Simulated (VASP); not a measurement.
# InGaN (P-6m2) in VASP: a series of runs, part 4 of 4

VASP 6.6.1. The steps go on from the part before.

### Step 5. Relaxation of cell and atoms, PBE, collinear spin, ferromagnetic start

This run uses another cell than the first one, of 19.45 Å³/atom.

Contents of INCAR:

```
PREC     = Accurate       # precision mode
ENCUT    = 600            # plane-wave cutoff, eV
EDIFF    = 1E-6           # SCF threshold, eV
ISMEAR   = 0              # smearing method
SIGMA    = 0.1            # smearing width, eV
LREAL    = False          # projectors in reciprocal space
LASPH    = True           # aspherical terms in the spheres
NELM     = 150            # most SCF steps
ALGO     = Normal         # electronic algorithm
ISIF     = 3              # what is computed and relaxed
LWAVE    = False          # write WAVECAR
LCHARG   = False          # write CHGCAR
ISPIN    = 2              # spin polarisation
MAGMOM   = 0 0 1          # initial moments
LORBIT   = 11             # projections on sites
GGA      = PE             # functional
IBRION   = 2              # ionic algorithm
NSW      = 90             # ionic steps
EDIFFG   = -0.04          # ionic threshold
```

Contents of KPOINTS:

```
Automatic mesh
0
Gamma
  6 6 4
```

Contents of POSCAR:

```
InGaN
1.0
    4.2112452100      0.0000000000      0.0000000000
   -2.1056226000      3.6470453300      0.0000000000
    0.0000000000      0.0000000000      3.7989559000
In Ga N
1 1 1
Direct
    0.3333333300      0.6666666700      0.5000000000
    0.0000000000      0.0000000000      0.5000000000
    0.6666666700      0.3333333300      0.0000000000
```

Launch:

```console
$ cat potpaw_PBE.64/In_d/POTCAR potpaw_PBE.64/Ga_d/POTCAR potpaw_PBE.64/N/POTCAR > POTCAR
$ mpirun -np 1 vasp_std > vasp.out
```

It took 3.4 min on 1 thread of AMD EPYC 9R45 (Zen 5), shared host; peak memory 0.23 GiB.

Results (log left out):

* Free energy: -9.5300 eV
* Relaxed volume: 18.37 Å³/atom
* Relaxed cell: a = 4.585 Å, b = 4.585 Å, c = 3.027 Å, α = 90.00°, β = 90.00°, γ = 120.00°
* Space group after relaxing (to 0.1 Å): P-6m2 (No. 187)
* Energy gained by relaxing: 241.2 meV/atom
* Ionic steps: 7
* Pressure after relaxing: 0.3 GPa
* Net moment: 1.07 μB per cell
* Site moments: In -0.01; Ga -0.02; N +0.84 μB
* Valence electrons inside the program's atomic spheres: In 11.39; Ga 11.52; N 3.34

Step by step:
```
step  energy change (eV)  largest force (eV/Å)  pressure (GPa)  volume (Å³)
   1              0.0000                0.0000            5.02        58.35
   2             -0.4700                0.0000           -2.32        63.31
   3             -0.4920                0.0000           -4.79        66.39
   4             -0.5038                0.0000           -3.96        65.11
   5             -0.6347                0.0000           -2.85        60.89
   6             -0.7235                0.0000           -0.11        55.52
   7             -0.7237                0.0000            0.26        55.11
```

Final structure:
```
CELL_PARAMETERS angstrom
4.58524 0.00000 0.00000
-2.29262 3.97094 0.00000
0.00000 0.00000 3.02651
ATOMIC_POSITIONS crystal
In 0.33333 0.66667 0.50000
Ga 0.00000 0.00000 0.50000
N 0.66667 0.33333 0.00000
```

Levels at points of the mesh, in eV from the Fermi level:
Spin up:
```
           k point  band 14  band 15  band 16  band 17  band 18  band 19
(0.00, 0.00, 0.00)    -2.49    -0.80    -0.68    -0.27    -0.27     7.05
(0.50, 0.00, 0.00)    -3.77    -0.56    -0.31     1.66     2.98     7.86
(0.00, 0.00, 0.50)    -1.59    -1.59    -1.41     2.22     2.22     2.96
(0.50, 0.00, 0.50)    -3.64    -1.69    -0.96     0.05     0.74     1.46
```
Spin down:
| k point | band 11 | band 12 | band 13 | band 14 | band 15 | band 16 | band 17 | band 18 | band 19 | band 20 |
| --- | --- | --- | --- | --- | --- | --- | --- | --- | --- | --- |
| (0.00, 0.00, 0.00) | -12.53 | -7.66 | -1.43 | -1.43 | -0.86 | -0.38 | -0.38 | 1.36 | 7.35 | 7.51 |
| (0.50, 0.00, 0.00) | -11.85 | -8.18 | -5.41 | -3.26 | 1.05 | 1.60 | 2.49 | 3.04 | 7.80 | 7.94 |
| (0.00, 0.00, 0.50) | -11.21 | -6.63 | -2.35 | -0.24 | -0.24 | 0.21 | 2.11 | 2.11 | 2.88 | 3.43 |
| (0.50, 0.00, 0.50) | -10.95 | -4.84 | -3.79 | -3.22 | -0.41 | -0.01 | 0.02 | 0.64 | 2.47 | 6.77 |

Caveat: the k points lie up to 0.52 Å⁻¹ apart in the final cell; a cell axis changed by over 15 % at a fixed basis, so the end point is rough; spin-orbit coupling is left out, which moves the levels of the heavy elements.

### Step 6. Relaxation of cell and atoms, PBE, collinear spin, ferromagnetic start

Contents of INCAR:

```
SYSTEM = InGaN
  PREC = Accurate
  ENCUT = 600
  EDIFF = 1E-6
  ISMEAR = 0
  SIGMA = 0.1
  LREAL = .FALSE.
  LASPH = .TRUE.
  NELM = 150
  ALGO = Normal
  ISIF = 3
  LWAVE = .FALSE.
  LCHARG = .FALSE.
  ISPIN = 2
  MAGMOM = 0 0 1.27
  LORBIT = 11
  GGA = PE
  IBRION = 2
  NSW = 90
  EDIFFG = -0.04
```

Contents of KPOINTS:

```
Automatic mesh
0
G
  6 6 6
  0 0 0
```

Contents of POSCAR:

```
InGaN
1.0
    4.5745314380      0.0000000000      0.0000000000
   -2.2872657190      3.9616604357      0.0000000000
    0.0000000000      0.0000000000      3.0437097106
In Ga N
1 1 1
Direct
    0.3333333333      0.6666666667      0.5000000000
    0.0000000000      0.0000000000      0.5000000000
    0.6666666667      0.3333333333      0.0000000000
```

Potentials or basis: VASP PAW PBE potentials, release 64 (In_d, Ga_d, N).

Launch:

```console
$ cat potpaw_PBE.64/In_d/POTCAR potpaw_PBE.64/Ga_d/POTCAR potpaw_PBE.64/N/POTCAR > POTCAR
$ mpirun -np 1 vasp_std > vasp.out
```

It took 2.5 min on 1 thread of AMD EPYC 9R45 (Zen 5), shared host; peak memory 0.24 GiB.

Results (log left out):

```
Free energy                                           : -9.5127 eV
Relaxed volume                                        : 18.75 Å³/atom
Relaxed cell                                          : a = 4.584 Å, b = 4.584 Å, c = 3.091 Å, α = 90.00°, β = 90.00°, γ = 120.00°
Space group after relaxing (to 0.1 Å)                 : P-6m2 (No. 187)
Energy gained by relaxing                             : 1.5 meV/atom
Ionic steps                                           : 5
Pressure after relaxing                               : -0.1 GPa
Band gap on the k mesh                                : zero (filled and empty bands overlap)
Net moment                                            : 1.03 μB per cell
Site moments                                          : In -0.02; Ga -0.04; N +0.84 μB
Valence electrons inside the program's atomic spheres : In 11.38; Ga 11.53; N 3.34
```

Stress tensor (GPa, compression positive):
```
-0.13  0.00  0.00
 0.00 -0.13  0.00
 0.00  0.00  0.04
```

Step by step:
```tsv
step	energy change (eV)	largest force (eV/Å)	pressure (GPa)	volume (Å³)
1	0.0000	0.0000	0.83	55.16
2	-0.0035	0.0000	0.17	55.93
3	-0.0040	0.0000	-0.22	56.38
4	-0.0040	0.0000	-0.19	56.32
5	-0.0045	0.0000	-0.07	56.25
```

Final structure:
```
In Ga N
1.0
     4.58397    0.00000    0.00000
    -2.29199    3.96984    0.00000
     0.00000    0.00000    3.09121
In Ga N
1 1 1
Direct
  0.33333 0.66667 0.50000
  0.00000 0.00000 0.50000
  0.66667 0.33333 0.00000
```

Levels at points of the mesh, in eV from the Fermi level:
Spin up:
```tsv
k point	band 12	band 13	band 14	band 15	band 16	band 17	band 18	band 19	band 20
(0.00, 0.00, 0.00)	-7.98	-2.43	-2.43	-0.97	-0.64	-0.15	-0.15	6.74	6.99
(0.50, 0.00, 0.00)	-8.05	-5.34	-3.67	-0.84	-0.32	1.65	3.00	7.37	8.13
(0.00, 0.00, 0.50)	-6.87	-2.29	-1.60	-1.60	-1.52	2.13	2.13	3.13	3.23
(0.50, 0.00, 0.50)	-4.96	-4.34	-3.58	-1.71	-1.10	0.19	0.65	1.51	6.24
```
Spin down:
```
           k point  band 13  band 14  band 15  band 16  band 17  band 18
(0.00, 0.00, 0.00)    -1.39    -1.39    -0.72    -0.29    -0.29     1.18
(0.50, 0.00, 0.00)    -5.33    -3.18     0.99     1.45     2.42     3.05
(0.00, 0.00, 0.50)    -2.27    -0.31    -0.31     0.23     2.00     2.00
(0.50, 0.00, 0.50)    -3.89    -3.18    -0.47    -0.02     0.09     0.52
```

Caveat: spin-orbit coupling is left out, which moves the levels of the heavy elements.

### Step 7. Single point, PBE

This run uses another cell than the first one, of 19.45 Å³/atom.

Contents of INCAR:

```
PREC = Accurate ; ENCUT = 600
EDIFF = 1E-6 ; ISMEAR = 0
SIGMA = 0.1 ; LREAL = F
LASPH = T ; NELM = 120
ALGO = Normal ; ISIF = 2
LWAVE = F ; LCHARG = F
GGA = PE ; NBANDS = 22
GGA_COMPAT = F
```

Contents of KPOINTS:

```
Automatic mesh
0
Gamma
  6 6 4
```

Contents of POSCAR:

```
InGaN
1.0
    4.2112452100      0.0000000000      0.0000000000
   -2.1056226000      3.6470453300      0.0000000000
    0.0000000000      0.0000000000      3.7989559000
In Ga N
1 1 1
Direct
    0.3333333300      0.6666666700      0.5000000000
    0.0000000000      0.0000000000      0.5000000000
    0.6666666700      0.3333333300      0.0000000000
```

Launch:

```console
$ cat potpaw_PBE.64/In_d/POTCAR potpaw_PBE.64/Ga_d/POTCAR potpaw_PBE.64/N/POTCAR > POTCAR
$ mpirun -np 1 vasp_std > vasp.out
```

Run time: 67 s. Hardware: 1 thread of Intel Xeon 8481C, shared host; peak memory 0.2 GiB.

Results (log left out):

```yaml
Free_energy: -8.7332 eV
Pressure: 2.5 GPa
Band_gap_on_the_k_mesh: zero (an odd number of electrons rules out a gap without spin polarisation)
```

Stress tensor (GPa, compression positive):
```
  9.22   0.00   0.00
  0.00   9.22   0.00
  0.00   0.00 -10.95
```

Levels at points of the mesh, in eV from the Fermi level:
```csv
k point,band 11,band 12,band 13,band 14,band 15,band 16,band 17,band 18,band 19,band 20
"(0.00, 0.00, 0.00)",-12.59,-7.56,-1.26,-0.85,-0.85,1.34,1.34,2.69,3.95,6.35
"(0.50, 0.00, 0.00)",-12.04,-7.24,-4.49,-2.30,-0.40,0.47,2.10,3.75,3.89,6.79
"(0.00, 0.00, 0.50)",-12.00,-8.31,-0.93,-0.48,-0.48,0.15,2.09,2.09,4.31,6.15
"(0.50, 0.00, 0.50)",-11.70,-6.02,-4.90,-2.83,-0.69,-0.04,0.06,2.00,3.56,6.28
```

Caveat: the k points lie up to 0.41 Å⁻¹ apart, too coarse for converged energies and pressures of a metal; spin-orbit coupling is left out, which moves the levels of the heavy elements.

### Step 8. Overview

```csv
task,spin,cell,k mesh,cutoff (eV),gap on the mesh (eV),pressure (GPa),moment (μB),relaxed volume (Å³/atom)
single point,"collinear, ferromagnetic start","a = 4.575, b = 4.575, c = 3.044 Å, angles 90.0, 90.0, 120.0°, 3 atoms",6 × 6 × 4,520,none,0.2,1.05,-
single point,"collinear, ferromagnetic start","a = 4.211, b = 4.211, c = 3.799 Å, angles 90.0, 90.0, 120.0°, 3 atoms",6 × 6 × 4,520,none,5.1,0.93,-
single point,"collinear, ferromagnetic start","a = 4.580, b = 4.580, c = 3.095 Å, angles 90.0, 90.0, 120.0°, 3 atoms",6 × 6 × 6,520,none,0.0,1.03,-
relaxation of cell and atoms,"collinear, ferromagnetic start","relaxed from a = 4.211, b = 4.211, c = 3.799 Å, angles 90.0, 90.0, 120.0°, 3 atoms",6 × 6 × 4,600,none,0.3,1.07,18.37
relaxation of cell and atoms,"collinear, ferromagnetic start","relaxed from a = 4.575, b = 4.575, c = 3.044 Å, angles 90.0, 90.0, 120.0°, 3 atoms",6 × 6 × 6,600,none,-0.1,1.03,18.75
single point,off,"a = 4.211, b = 4.211, c = 3.799 Å, angles 90.0, 90.0, 120.0°, 3 atoms",6 × 6 × 4,600,none,2.5,-,-
```

Alike in all rows: level PBE; potentials or basis VASP PAW PBE potentials, release 64 (In_d, Ga_d, N); smearing gaussian 0.1 eV.

Caveats: some runs use coarse meshes; spin-orbit coupling is left out, which moves the levels of the heavy elements; a cell axis changed by over 15 % at a fixed basis, so the end point is rough (at least some runs).

Absolute energies hang on the potentials; compare differences alone.
